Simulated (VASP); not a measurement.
# Cr (Im-3m) in VASP: single point with PBE

Aim: the single point of Cr with PBE.

Everything below comes from runs of VASP 6.6.1. Logs are shortened: lines on timing, memory, paths and dates and some standing lists are left out, and cuts for length are marked.

**1. The cell of the first run**

The structure is cubic, space group Im-3m (No. 229). The conventional cell has a = 2.849 Å, b = 2.849 Å, c = 2.849 Å, α = 90.00°, β = 90.00°, γ = 90.00°. Within 3.3 Å of Cr (site symmetry m-3m) lie 14 Cr at 2.47 to 2.85 Å.

**2. Single point, PBE, collinear spin, ferromagnetic start**

The input, INCAR:

```
ALGO = Normal ; EDIFF = 1E-6
ENCUT = 500 ; GGA = PE
GGA_COMPAT = False ; ISIF = 2
ISMEAR = -1 ; ISPIN = 2
LASPH = True ; LCHARG = True
LELF = True ; LMAXMIX = 4
LORBIT = 11 ; LREAL = False
LVHAR = True ; LWAVE = False
MAGMOM = 2 ; NBANDS = 16
NELM = 200 ; PREC = Accurate
SIGMA = 0.1
```

The input, KPOINTS:

```
k-points
0
Gamma
  21 21 21
```

The input, POSCAR:

```
Cr
1.0
   -1.4243130384      1.4243130384      1.4243130384
    1.4243130384     -1.4243130384      1.4243130384
    1.4243130384      1.4243130384     -1.4243130384
Cr
1
Direct
    0.0000000000      0.0000000000      0.0000000000
```

Potentials or basis: VASP PAW PBE potentials, release 64 (Cr_pv).

The run is started by

```console
$ cat potpaw_PBE.64/Cr_pv/POTCAR > POTCAR
$ mpirun -np 1 vasp_std > vasp.out
```

OUTCAR:

```text
EDIFF = 1E-6
   ENCUT = 500
   GGA = PE
   ISIF = 2
   ISMEAR = -1
   ISPIN = 2
   LASPH = True
   LORBIT = 11
   LREAL = False
   NELM = 200
   PREC = Accurate

 ion  position               nearest neighbor table
   1  0.000  0.000  0.000-

  LATTYP: Found a body centered cubic cell.
 ALAT       =     2.8486260768

  Lattice vectors:

 A1 = (  -1.4243130384,   1.4243130384,   1.4243130384)
 A2 = (   1.4243130384,  -1.4243130384,   1.4243130384)
 A3 = (   1.4243130384,   1.4243130384,  -1.4243130384)

Analysis of symmetry for initial positions (statically):
=====================================================================
 Subroutine PRICEL returns:
 Original cell was already a primitive cell.

 Routine SETGRP: Setting up the symmetry group for a
 body centered cubic supercell.

 Subroutine GETGRP returns: Found 48 space group operations
 (whereof 48 operations were pure point group operations)
 out of a pool of 48 trial point group operations.

The static configuration has the point symmetry O_h .

Analysis of symmetry for dynamics (positions and initial velocities):
=====================================================================
 Subroutine PRICEL returns:
 Original cell was already a primitive cell.

 Routine SETGRP: Setting up the symmetry group for a
 body centered cubic supercell.

 Subroutine GETGRP returns: Found 48 space group operations
 (whereof 48 operations were pure point group operations)
 out of a pool of 48 trial point group operations.

The dynamic configuration has the point symmetry O_h .

Analysis of structural, dynamic, and magnetic symmetry:
=====================================================================
 Subroutine PRICEL returns:
 Original cell was already a primitive cell.

 Routine SETGRP: Setting up the symmetry group for a
 body centered cubic supercell.

 Subroutine GETGRP returns: Found 48 space group operations
 (whereof 48 operations were pure point group operations)
 out of a pool of 48 trial point group operations.

The overall configuration has the point symmetry O_h .

 Subroutine INISYM returns: Found 48 space group operations
 (whereof 48 operations are pure point group operations),
 and found     1 'primitive' translations

----------------------------------------------------------------------------------------

                                     Primitive cell

  volume of cell :      11.5578

  direct lattice vectors                    reciprocal lattice vectors
    -1.424313038  1.424313038  1.424313038     0.000000000  0.351046425  0.351046425
     1.424313038 -1.424313038  1.424313038     0.351046425  0.000000000  0.351046425
     1.424313038  1.424313038 -1.424313038     0.351046425  0.351046425  0.000000000

  length of vectors
     2.466982548  2.466982548  2.466982548     0.496454615  0.496454615  0.496454615

  position of ions in fractional coordinates (direct lattice)
     0.000000000  0.000000000  0.000000000

  ion indices of the primitive-cell ions
   primitive index   ion index
                 1           1

----------------------------------------------------------------------------------------

 KPOINTS: k-points

Automatic generation of k-mesh.
 Grid dimensions read from file:
 generate k-points for:   21   21   21

 Generating k-lattice:

  Cartesian coordinates                     Fractional coordinates (reciprocal lattice)
     0.000000000  0.016716496  0.016716496     0.047619048  0.000000000  0.000000000
     0.016716496  0.000000000  0.016716496     0.000000000  0.047619048  0.000000000
     0.016716496  0.016716496  0.000000000     0.000000000  0.000000000  0.047619048

  Length of vectors
     0.023640696  0.023640696  0.023640696

  Shift w.r.t. Gamma in fractional coordinates (k-lattice)
     0.000000000  0.000000000  0.000000000

 Subroutine IBZKPT returns following result:
 ===========================================

 Found    286 irreducible k-points:

 Following reciprocal coordinates:
            Coordinates               Weight
  0.000000  0.000000  0.000000      1.000000
  0.047619  0.000000  0.000000     12.000000
  0.095238  0.000000  0.000000     12.000000
  0.142857  0.000000  0.000000     12.000000
  0.190476  0.000000  0.000000     12.000000
  0.238095  0.000000  0.000000     12.000000
[... 16 lines left out ...]
  0.142857  0.095238 -0.000000     48.000000
  0.190476  0.095238 -0.000000     48.000000
 [... further k-points ...]
   k-points           NKPTS =    286   k-points in BZ     NKDIM =    286   number of bands    NBANDS=     16
   number of dos      NEDOS =    301   number of ions     NIONS =      1
   total plane-waves  NPLWV =   5832
   dimension x,y,z NGX =    18 NGY =   18 NGZ =   18
   dimension x,y,z NGXF=    36 NGYF=   36 NGZF=   36
   ions per type =               1
   NGX,Y,Z   is equivalent  to a cutoff of  12.13, 12.13, 12.13 a.u.
   NGXF,Y,Z  is equivalent  to a cutoff of  24.26, 24.26, 24.26 a.u.
 SYSTEM =  unknown system
   PREC   = accura    normal or accurate (medium, high low for compatibility)
   ISTART =      0    job   : 0-new  1-cont  2-samecut
   ICHARG =      2    charge: 1-file 2-atom 10-const
   ISPIN  =      2    spin polarized calculation?
   LNONCOLLINEAR =      F non collinear calculations
   LSORBIT =      F    spin-orbit coupling
   LASPH  =      T    aspherical Exc in radial PAW
   ENCUT  =  500.0 eV  36.75 Ry    6.06 a.u.   4.50  4.50  4.50*2*pi/ulx,y,z
   NELM   =    200;   NELMIN=  2; NELMDL= -5     # of ELM steps
   EDIFF  = 0.1E-05   stopping-criterion for ELM
   LREAL  =      F    real-space projection
   EDIFFG = 0.1E-04   stopping-criterion for IOM
   NSW    =      0    number of steps for IOM
   IBRION =     -1    ionic relax: 0-MD 1-quasi-New 2-CG
   NFREE  =      0    steps in history (QN), initial steepest desc. (CG)
   ISIF   =      2    stress and relaxation
   ISYM   =      2    0-nonsym 1-usesym 2-fastsym
   POTIM  = 0.5000    time-step for ionic-motion
   TEBEG  =    0.0;   TEEND  =   0.0 temperature during run
   PSTRESS=    0.0 pullay stress
   NELECT =      12.0000    total number of electrons
   NUPDOWN=      -1.0000    fix difference up-down
   EMIN   =  10.00;   EMAX   =-10.00  energy-range for DOS
   EFERMI =   0.00;   METHOD = LEGACY
   ISMEAR =    -1;   SIGMA  =   0.10  broadening in eV -4-tet -1-fermi 0-gaus
   EFERMI_NEDOS =   21; number of points for ismear=-14 and -15
   IALGO  =     38    algorithm
   IMIX   =      4    mixing-type and parameters
     AMIX     =   0.40;   BMIX     =  1.00
     AMIX_MAG =   1.60;   BMIX_MAG =  1.00
  volume/ion in A,a.u.               =      11.56        78.00
  Fermi-wavevector in a.u.,A,eV,Ry     =   1.657715  3.132627 37.389057  2.748018
  Thomas-Fermi vector in A             =   2.745420
   LORBIT       =     11    0 simple, 1 ext, 2 COOP (PROOUT), +10 PAW based schemes
   GGA     = PE    functional components
   LHFCALC =     F    Hartree Fock is set to
   AEXX    =    0.0000 exact exchange contribution
   IVDW    =     0    specifies the selected vdW correction
   LEPSILON=     F    determine dielectric tensor
   LRPA    =     F    only Hartree local field effects (RPA)
 spin polarized calculation
  energy-cutoff  :      500.00
  volume of cell :       11.56
 maximum number of plane-waves:       321
 NGX is ok and might be reduce to    18

 number of electron      11.9999993 magnetization       0.0004766

 number of electron      11.9999993 magnetization      -0.0001155

 Free energy of the ion-electron system (eV)
  ---------------------------------------------------
  ext. energy  EPLUGINS =         0.00000000
  ---------------------------------------------------
  free energy    TOTEN  =        -9.52726123 eV

  energy without entropy =       -9.50233829  energy(sigma->0) =       -9.51479976

 E-fermi :  10.9659     XC(G=0): -13.6702

 val. band max:       10.9635291050   @ k =  -0.4286   0.4286   0.0476
 cond. band min:      10.9848991725   @ k =  -0.1905   0.2381   0.0952
 fundamental gap:      0.0213700675
 Fermi energy:        10.9658569681

 spin component 1

 k-point     1 :       0.0000    0.0000    0.0000
  band No.  band energies     occupation
      1     -31.7619      1.00000
      2     -31.7619      1.00000
      3     -31.7619      1.00000
      4       3.1092      1.00000
      5      10.0546      0.99989
      6      10.0546      0.99989
[... 8 lines left out ...]
     15      40.7501      0.00000
     16      45.3073      0.00000
[... 419 lines left out ...]
 k-point    24 :       0.1905    0.0952   -0.0000
  band No.  band energies     occupation
      1     -32.2228      1.00000
      2     -31.8970      1.00000
      3     -31.7914      1.00000
      4       5.4944      1.00000
      5       9.2948      1.00000
      6       9.5288      1.00000
[... 8 lines left out ...]
     15      39.9867      0.00000
     16      41.8296      0.00000

 [... further k-points ...]

 spin component 2

 k-point     1 :       0.0000    0.0000    0.0000
  band No.  band energies     occupation
      1     -31.7619      1.00000
      2     -31.7619      1.00000
      3     -31.7619      1.00000
      4       3.1091      1.00000
      5      10.0545      0.99989
      6      10.0545      0.99989
[... 8 lines left out ...]
     15      40.7499      0.00000
     16      45.3074      0.00000
[... 419 lines left out ...]
 k-point    24 :       0.1905    0.0952   -0.0000
  band No.  band energies     occupation
      1     -32.2228      1.00000
      2     -31.8970      1.00000
      3     -31.7914      1.00000
      4       5.4943      1.00000
      5       9.2947      1.00000
      6       9.5287      1.00000
[... 8 lines left out ...]
     15      39.9865      0.00000
     16      41.8295      0.00000

 [... further k-points ...]

------------------------ aborting loop because EDIFF is reached ----------------------------------------

  FORCE on cell =-STRESS in cart. coord.  units (eV):
  Direction    XX          YY          ZZ          XY          YZ          ZX
  --------------------------------------------------------------------------------------
  -------------------------------------------------------------------------------------
  Total       -0.0460282     -0.0460282     -0.0460282     -0.0000000     -0.0000000      0.0000000
  in kB       -6.3805571     -6.3805571     -6.3805571     -0.0000000     -0.0000000      0.0000000
  external PRESSURE =      -6.3805571 kB  Pullay stress =       0.0000000 kB

 VOLUME and BASIS-vectors are now :
 -----------------------------------------------------------------------------
  energy-cutoff  :      500.00
  volume of cell :       11.56
      direct lattice vectors                 reciprocal lattice vectors
    -1.424313038  1.424313038  1.424313038     0.000000000  0.351046425  0.351046425
     1.424313038 -1.424313038  1.424313038     0.351046425  0.000000000  0.351046425
     1.424313038  1.424313038 -1.424313038     0.351046425  0.351046425  0.000000000

 POSITION                                       TOTAL-FORCE (eV/Angst)
 -----------------------------------------------------------------------------------
      0.00000      0.00000      0.00000         0.000000      0.000000      0.000000
 -----------------------------------------------------------------------------------
    total drift:                               -0.000000      0.000000      0.000000

  FREE ENERGIE OF THE ION-ELECTRON SYSTEM (eV)
  ---------------------------------------------------
  free  energy   TOTEN  =        -9.5272612269 eV

  energy  without entropy=       -9.5023382890  energy(sigma->0) =       -9.51479976

 total charge

# of ion       s       p       d       tot
------------------------------------------
    1        0.440   6.406   4.211  11.057

 magnetization (x)

# of ion       s       p       d       tot
------------------------------------------
    1        0.000  -0.000  -0.000  -0.000
```

Run time: 82 s. Hardware: 1 thread of Intel Xeon (Emerald Rapids), shared host; peak memory 0.18 GiB.

What came out:

```yaml
Free_energy: -9.5273 eV
Pressure: -0.6 GPa
Band_gap_on_the_k_mesh: zero (filled and empty bands overlap)
Net_moment: 0.00 μB per cell
Valence_electrons_inside_the_program's_atomic_spheres: Cr 11.06
```

Levels at points of the mesh, in eV from the Fermi level:
Spin up:
```tsv
k point	band 3	band 4	band 5	band 6	band 7	band 8	band 9	band 10
(0.00, 0.00, 0.00)	-42.73	-7.86	-0.91	-0.91	-0.91	1.14	1.14	7.11
```
Spin down:
| k point | band 4 | band 5 | band 6 | band 7 | band 8 | band 9 |
| --- | --- | --- | --- | --- | --- | --- |
| (0.00, 0.00, 0.00) | -7.86 | -0.91 | -0.91 | -0.91 | 1.14 | 1.14 |

Caveat: the moments typed at the start vanished in this run.

The gap in the log of VASP goes by the Fermi energy; the results here count the filled bands.